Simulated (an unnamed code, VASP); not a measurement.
## Two plane-wave programs on CO

```xyz
4
Lattice="2.5881 -2.5860 -0.0450 2.5881 2.5860 -0.0450 -1.1199 0.0000 7.7733" Properties=species:S:1:pos:R:3 pbc="T T T"
C     1.1113    0.0000    1.5074
C     2.9451    0.0000    6.1760
O     3.4478    0.0000    5.1580
O     0.6087    0.0000    2.5254
```

Alike in both runs: functional PBE; k mesh 6 × 6 × 4; occupations gaussian, width 0.1 eV; no spin polarisation.

The unnamed code relaxed the structure, and its values are those at the end. VASP's run is a single point on that final structure, the one shown.

```csv
,VASP,unnamed code
version,VASP 6.6.1,unnamed code
potentials or method,"VASP PAW PBE potentials, release 64 (C, O)","scalar-relativistic, plane waves, PAW"
plane-wave cutoff (eV),520,420
valence electrons in the cell,20,20
```

```csv
,VASP,unnamed code,unnamed code less VASP
gap on the k mesh at the Fermi level (eV),6.05,6.05,+0.002
least direct gap on the mesh (eV),6.15,6.15,+0.002
pressure (GPa),1.3,0.3,-0.96
rms of the force components (eV/Å),0.555,0.015,-0.5405
```

With one functional, cell and mesh, what is left measures potentials, basis and numerics.

Noted on VASP's run: the standard files for N, O and F lose accuracy on very short bonds.
